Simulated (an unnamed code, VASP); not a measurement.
Sc: VASP beside the unnamed code

```xyz
2
Lattice="3.2269 0.0000 0.0000 -1.6135 2.7946 0.0000 0.0000 0.0000 5.0094" Properties=species:S:1:pos:R:3 pbc="T T T"
Sc    0.0000    1.8631    1.2524
Sc    1.6135    0.9315    3.7571
```

Alike in both runs: task single point; functional LDA; k mesh 3 × 3 × 2; occupations fermi-dirac, width 0.1 eV; no spin polarisation.

|  | VASP | unnamed code |
| --- | --- | --- |
| version | VASP 6.6.1 | unnamed code |
| potentials or method | VASP PAW LDA potentials, release 64 (Sc_sv), cutoff 500 eV | plane waves (420 eV) with PAW, scalar-relativistic |
| valence electrons in the cell | 22 | 22 |

|  | VASP | unnamed code | unnamed code less VASP |
| --- | --- | --- | --- |
| pressure (GPa) | -0.6 | -0.7 | -0.07 |

LDA's correlation is that of Perdew and Zunger in VASP and of Perdew and Wang (1992) in the unnamed code.

The k mesh is coarse, so the values compare programs but aren't converged.

Time and hardware:

- unnamed code: 0.28 s of wall time on 2 threads of an Arm Neoverse V2, started by `dft run input.yaml --threads 2 --pin off --max-ram 5120MiB --backend cpu --events-out ev --progress --plain --runs-dir out`.

Each run was timed once on a shared host, so it is rough. A time includes anything else that the run computed. The unnamed code was a development build.
